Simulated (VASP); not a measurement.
# MgO (Fm-3m) in VASP: single point with PBE

Aim: the single point of MgO with PBE.

All numbers are computed with VASP 6.6.1; they aren't measurements. Logs are shortened: lines on timing, memory, paths and dates and some standing lists are left out, and cuts for length are marked.

## 1. The cell of the first run

Symmetry: Fm-3m, No. 225, cubic system. Conventional cell: a = 4.270 Å, b = 4.270 Å, c = 4.270 Å, α = 90.00°, β = 90.00°, γ = 90.00°. Mg (site symmetry m-3m) has 6 O at 2.14 Å within 2.8 Å. O (site symmetry m-3m) has 6 Mg at 2.14 Å within 2.8 Å.

## 2. Single point, PBE

INCAR

```
SYSTEM = MgO
PREC = Accurate
ENCUT = 520
EDIFF = 1E-7
ISMEAR = 0
SIGMA = 0.1
LREAL = Auto
LASPH = .TRUE.
NELM = 60
ALGO = Normal
ISIF = 2
LWAVE = .FALSE.
LCHARG = .FALSE.
GGA = PE
ISYM = 0
NBANDS = 46
```

KPOINTS

```
Automatic mesh
0
Gamma
  2 2 2
  0.5 0.5 0.5
```

POSCAR

```
MgO
1.0
    4.2703000000      0.0000000000      4.2703000000
    0.0000000000     -4.2703000000      4.2703000000
    4.2703000000     -4.2703000000      0.0000000000
Mg O
8 8
Direct
    0.0000000000      0.0000000000      0.5000000000
    0.0000000000      0.5000000000      0.5000000000
    0.5000000000      0.0000000000      0.5000000000
    0.5000000000      0.5000000000      0.5000000000
    0.0000000000      0.0000000000      0.0000000000
    0.0000000000      0.5000000000      0.0000000000
    0.5000000000      0.0000000000      0.0000000000
    0.5000000000      0.5000000000      0.0000000000
    0.7500000000      0.7500000000      0.2500000000
    0.7500000000      0.2500000000      0.2500000000
    0.2500000000      0.7500000000      0.2500000000
    0.2500000000      0.2500000000      0.2500000000
    0.7500000000      0.7500000000      0.7500000000
    0.7500000000      0.2500000000      0.7500000000
    0.2500000000      0.7500000000      0.7500000000
    0.2500000000      0.2500000000      0.7500000000
```

Potentials or basis: VASP PAW PBE potentials, release 64 (Mg, O).

The run is started by

```
$ cat potpaw_PBE.64/Mg/POTCAR potpaw_PBE.64/O/POTCAR > POTCAR
$ mpirun -np 1 vasp_std > vasp.out
```

OUTCAR:

```text
SYSTEM = MgO
   PREC = Accurate
   ENCUT = 520
   EDIFF = 1E-7
   ISMEAR = 0
   LREAL = Auto
   LASPH = .TRUE.
   NELM = 60
   ISIF = 2
   GGA = PE
   ISYM = 0

 ion  position               nearest neighbor table
   1  0.000  0.000  0.500-  10 2.14  11 2.14  12 2.14  13 2.14  14 2.14  15 2.14   2 3.02   3 3.02
                             5 3.02   5 3.02   6 3.02   7 3.02   2 3.02   4 3.02   6 3.02   3 3.02
   2  0.000  0.500  0.500-   9 2.14  11 2.14  12 2.14  13 2.14  14 2.14  16 2.14   1 3.02   4 3.02
                             6 3.02   5 3.02   6 3.02   8 3.02   1 3.02   3 3.02   5 3.02   3 3.02
   3  0.500  0.000  0.500-   9 2.14  10 2.14  12 2.14  13 2.14  15 2.14  16 2.14   1 3.02   4 3.02
                             7 3.02   5 3.02   7 3.02   8 3.02   2 3.02   4 3.02   8 3.02   1 3.02
   4  0.500  0.500  0.500-   9 2.14  10 2.14  11 2.14  14 2.14  15 2.14  16 2.14   2 3.02   3 3.02
                             8 3.02   6 3.02   7 3.02   8 3.02   1 3.02   3 3.02   7 3.02   1 3.02
   5  0.000  0.000  0.000-   9 2.14  10 2.14  11 2.14  14 2.14  15 2.14  16 2.14   1 3.02   6 3.02
                             7 3.02   1 3.02   2 3.02   3 3.02   2 3.02   6 3.02   8 3.02   3 3.02
   6  0.000  0.500  0.000-   9 2.14  10 2.14  12 2.14  13 2.14  15 2.14  16 2.14   2 3.02   5 3.02
                             8 3.02   1 3.02   2 3.02   4 3.02   1 3.02   5 3.02   7 3.02   4 3.02
   7  0.500  0.000  0.000-   9 2.14  11 2.14  12 2.14  13 2.14  14 2.14  16 2.14   3 3.02   5 3.02
                             8 3.02   1 3.02   3 3.02   4 3.02   4 3.02   6 3.02   8 3.02   1 3.02
   8  0.500  0.500  0.000-  10 2.14  11 2.14  12 2.14  13 2.14  14 2.14  15 2.14   4 3.02   6 3.02
                             7 3.02   2 3.02   3 3.02   4 3.02   3 3.02   5 3.02   7 3.02   2 3.02
   9  0.750  0.750  0.250-   2 2.14   3 2.14   4 2.14   5 2.14   6 2.14   7 2.14
  10  0.750  0.250  0.250-   1 2.14   3 2.14   4 2.14   5 2.14   6 2.14   8 2.14
  11  0.250  0.750  0.250-   1 2.14   2 2.14   4 2.14   5 2.14   7 2.14   8 2.14
  12  0.250  0.250  0.250-   1 2.14   2 2.14   3 2.14   6 2.14   7 2.14   8 2.14
  13  0.750  0.750  0.750-   1 2.14   2 2.14   3 2.14   6 2.14   7 2.14   8 2.14
  14  0.750  0.250  0.750-   1 2.14   2 2.14   4 2.14   5 2.14   7 2.14   8 2.14
  15  0.250  0.750  0.750-   1 2.14   3 2.14   4 2.14   5 2.14   6 2.14   8 2.14
  16  0.250  0.250  0.750-   2 2.14   3 2.14   4 2.14   5 2.14   6 2.14   7 2.14

IMPORTANT INFORMATION: All symmetrisations will be switched off!
NOSYMM: (Re-)initialisation of all symmetry stuff for point group C_1.

----------------------------------------------------------------------------------------

                                     Primitive cell

  volume of cell :     155.7418

  direct lattice vectors                    reciprocal lattice vectors
     4.270300000  0.000000000  4.270300000     0.117087792  0.117087792  0.117087792
     0.000000000 -4.270300000  4.270300000    -0.117087792 -0.117087792  0.117087792
     4.270300000 -4.270300000  0.000000000     0.117087792 -0.117087792 -0.117087792

  length of vectors
     6.039116175  6.039116175  6.039116175     0.202802005  0.202802005  0.202802005

  position of ions in fractional coordinates (direct lattice)
     0.000000000  0.000000000  0.500000000
     0.000000000  0.500000000  0.500000000
     0.500000000  0.000000000  0.500000000
     0.500000000  0.500000000  0.500000000
     0.000000000  0.000000000  0.000000000
     0.000000000  0.500000000  0.000000000
[... 8 lines left out ...]
     0.250000000  0.750000000  0.750000000
     0.250000000  0.250000000  0.750000000

  ion indices of the primitive-cell ions
   primitive index   ion index
                 1           1
                 2           2
                 3           3
                 4           4
                 5           5
                 6           6
[... 8 lines left out ...]
                15          15
                16          16

----------------------------------------------------------------------------------------

 KPOINTS: Automatic mesh

Automatic generation of k-mesh.
 Grid dimensions read from file:
 generate k-points for:    2    2    2

 Generating k-lattice:

  Cartesian coordinates                     Fractional coordinates (reciprocal lattice)
     0.058543896  0.058543896  0.058543896     0.500000000  0.000000000  0.000000000
    -0.058543896 -0.058543896  0.058543896     0.000000000  0.500000000  0.000000000
     0.058543896 -0.058543896 -0.058543896     0.000000000  0.000000000  0.500000000

  Length of vectors
     0.101401003  0.101401003  0.101401003

  Shift w.r.t. Gamma in fractional coordinates (k-lattice)
     0.500000000  0.500000000  0.500000000

 Subroutine IBZKPT returns following result:
 ===========================================

 Found     16 irreducible k-points:

 Following reciprocal coordinates:
            Coordinates               Weight
  0.250000  0.250000  0.250000      2.000000
  0.250000  0.000000  0.000000      2.000000
  0.000000  0.000000 -0.250000      2.000000
  0.000000  0.250000  0.000000      2.000000
 -0.250000  0.250000  0.250000      2.000000
  0.250000 -0.250000  0.250000      2.000000
[... 8 lines left out ...]
  0.000000  0.250000  0.500000      2.000000
  0.500000  0.250000  0.000000      2.000000
   k-points           NKPTS =     16   k-points in BZ     NKDIM =     16   number of bands    NBANDS=     46
   number of dos      NEDOS =    301   number of ions     NIONS =     16
   total plane-waves  NPLWV = 110592
   dimension x,y,z NGX =    48 NGY =   48 NGZ =   48
   dimension x,y,z NGXF=    96 NGYF=   96 NGZF=   96
   ions per type =               8   8
   NGX,Y,Z   is equivalent  to a cutoff of  13.21, 13.21, 13.21 a.u.
   NGXF,Y,Z  is equivalent  to a cutoff of  26.43, 26.43, 26.43 a.u.
 SYSTEM =  MgO
   PREC   = accura    normal or accurate (medium, high low for compatibility)
   ISTART =      0    job   : 0-new  1-cont  2-samecut
   ICHARG =      2    charge: 1-file 2-atom 10-const
   ISPIN  =      1    spin polarized calculation?
   LNONCOLLINEAR =      F non collinear calculations
   LSORBIT =      F    spin-orbit coupling
   LASPH  =      T    aspherical Exc in radial PAW
   ENCUT  =  520.0 eV  38.22 Ry    6.18 a.u.  11.23 11.23 11.23*2*pi/ulx,y,z
   NELM   =     60;   NELMIN=  2; NELMDL= -5     # of ELM steps
   EDIFF  = 0.1E-06   stopping-criterion for ELM
   LREAL  =      T    real-space projection
   EDIFFG = 0.1E-05   stopping-criterion for IOM
   NSW    =      0    number of steps for IOM
   IBRION =     -1    ionic relax: 0-MD 1-quasi-New 2-CG
   NFREE  =      0    steps in history (QN), initial steepest desc. (CG)
   ISIF   =      2    stress and relaxation
   ISYM   =      0    0-nonsym 1-usesym 2-fastsym
   POTIM  = 0.5000    time-step for ionic-motion
   TEBEG  =    0.0;   TEEND  =   0.0 temperature during run
   PSTRESS=    0.0 pullay stress
   NELECT =      64.0000    total number of electrons
   NUPDOWN=      -1.0000    fix difference up-down
   EMIN   =  10.00;   EMAX   =-10.00  energy-range for DOS
   EFERMI =   0.00;   METHOD = LEGACY
   ISMEAR =     0;   SIGMA  =   0.10  broadening in eV -4-tet -1-fermi 0-gaus
   EFERMI_NEDOS =   21; number of points for ismear=-14 and -15
   IALGO  =     38    algorithm
   IMIX   =      4    mixing-type and parameters
     AMIX     =   0.40;   BMIX     =  1.00
     AMIX_MAG =   1.60;   BMIX_MAG =  1.00
  volume/ion in A,a.u.               =       9.73        65.69
  Fermi-wavevector in a.u.,A,eV,Ry     =   1.217119  2.300022 20.155386  1.481379
  Thomas-Fermi vector in A             =   2.352450
   LORBIT       =      0    0 simple, 1 ext, 2 COOP (PROOUT), +10 PAW based schemes
   GGA     = PE    functional components
   LHFCALC =     F    Hartree Fock is set to
   AEXX    =    0.0000 exact exchange contribution
   IVDW    =     0    specifies the selected vdW correction
   LEPSILON=     F    determine dielectric tensor
   LRPA    =     F    only Hartree local field effects (RPA)
 non-spin polarized calculation
 Gauss-broadening in eV      SIGMA  =   0.10
  energy-cutoff  :      520.00
  volume of cell :      155.74
 maximum number of plane-waves:      4191
 NGX is ok and might be reduce to    48

 number of electron      64.0000018 magnetization

 Free energy of the ion-electron system (eV)
  ---------------------------------------------------
  ext. energy  EPLUGINS =         0.00000000
  ---------------------------------------------------
  free energy    TOTEN  =       -95.28207525 eV

  energy without entropy =      -95.28207525  energy(sigma->0) =      -95.28207525

 E-fermi :   3.2831     XC(G=0): -10.8852

 val. band max:        2.7885785454   @ k =   0.2500   0.2500   0.2500
 cond. band min:       8.1395694718   @ k =   0.2500   0.2500   0.2500
 fundamental gap:      5.3509909264
 Fermi energy:         3.2831480802

 k-point     1 :       0.2500    0.2500    0.2500
  band No.  band energies     occupation
      1     -14.0216      2.00000
      2     -13.1895      2.00000
      3     -12.9589      2.00000
      4     -12.9589      2.00000
      5     -12.9589      2.00000
      6     -12.7867      2.00000
[... 36 lines left out ...]
     43      12.9224      0.00000
     44      14.8467      0.00000

 k-point     2 :       0.2500    0.0000    0.0000
  band No.  band energies     occupation
      1     -14.0216      2.00000
      2     -13.1895      2.00000
      3     -12.9589      2.00000
      4     -12.9589      2.00000
      5     -12.9589      2.00000
      6     -12.7867      2.00000
[... 36 lines left out ...]
     43      12.9224      0.00000
     44      14.8467      0.00000

 k-point     3 :       0.0000    0.0000   -0.2500
  band No.  band energies     occupation
      1     -14.0216      2.00000
      2     -13.1895      2.00000
      3     -12.9589      2.00000
      4     -12.9589      2.00000
      5     -12.9589      2.00000
      6     -12.7867      2.00000
[... 600 lines left out ...]
     43      14.2002      0.00000
     44      14.2507      0.00000

 k-point    16 :       0.5000    0.2500    0.0000
  band No.  band energies     occupation
      1     -13.6660      2.00000
      2     -13.3838      2.00000
      3     -13.1533      2.00000
      4     -13.0022      2.00000
      5     -13.0022      2.00000
      6     -12.8340      2.00000
[... 36 lines left out ...]
     43      14.2002      0.00000
     44      14.2507      0.00000
 [bands above 44 left out]

------------------------ aborting loop because EDIFF is reached ----------------------------------------

  FORCE on cell =-STRESS in cart. coord.  units (eV):
  Direction    XX          YY          ZZ          XY          YZ          ZX
  --------------------------------------------------------------------------------------
  -------------------------------------------------------------------------------------
  Total       -2.2755192     -2.2755201     -2.2755203     -0.0000366     -0.0000311      0.0000372
  in kB      -23.4091656    -23.4091750    -23.4091771     -0.0003765     -0.0003202      0.0003824
  external PRESSURE =     -23.4091726 kB  Pullay stress =       0.0000000 kB

 VOLUME and BASIS-vectors are now :
 -----------------------------------------------------------------------------
  energy-cutoff  :      520.00
  volume of cell :      155.74
      direct lattice vectors                 reciprocal lattice vectors
     4.270300000  0.000000000  4.270300000     0.117087792  0.117087792  0.117087792
     0.000000000 -4.270300000  4.270300000    -0.117087792 -0.117087792  0.117087792
     4.270300000 -4.270300000  0.000000000     0.117087792 -0.117087792 -0.117087792

 POSITION                                       TOTAL-FORCE (eV/Angst)
 -----------------------------------------------------------------------------------
      2.13515     -2.13515      0.00000        -0.000000      0.000000      0.000001
      2.13515     -4.27030      2.13515         0.000002      0.000001     -0.000000
      4.27030     -2.13515      2.13515        -0.000001     -0.000001      0.000000
      4.27030     -4.27030      4.27030         0.000000      0.000000     -0.000001
      0.00000      0.00000      0.00000        -0.000000      0.000000      0.000001
      0.00000     -2.13515      2.13515         0.000001      0.000002     -0.000000
[... 8 lines left out ...]
      4.27030     -6.40545      4.27030        -0.000001      0.000000      0.000002
      4.27030     -4.27030      2.13515        -0.000003      0.000001      0.000002
 -----------------------------------------------------------------------------------
    total drift:                               -0.000001     -0.000004      0.000001

  FREE ENERGIE OF THE ION-ELECTRON SYSTEM (eV)
  ---------------------------------------------------
  free  energy   TOTEN  =       -95.2820752457 eV

  energy  without entropy=      -95.2820752457  energy(sigma->0) =      -95.28207525
```

Run time: 4.5 min. Hardware: 1 thread of Intel Xeon Platinum 8124M at 3.00GHz (Skylake/Cascade Lake), shared host; peak memory 0.34 GiB.

What came out:

```
Free energy            : -95.2821 eV
Pressure               : -2.3 GPa
Band gap on the k mesh : 5.35 eV
```

Levels at points of the mesh, in eV from the valence-band top:
```csv
k point,band 30,band 31,band 32,band 33,band 34,band 35
"(0.25, 0.25, 0.25)",-0.43,0.00,0.00,5.35,7.60,8.40
```

Caveat: the k points lie up to 0.64 Å⁻¹ apart; a shifted mesh leaves out Γ, where band edges can lie.
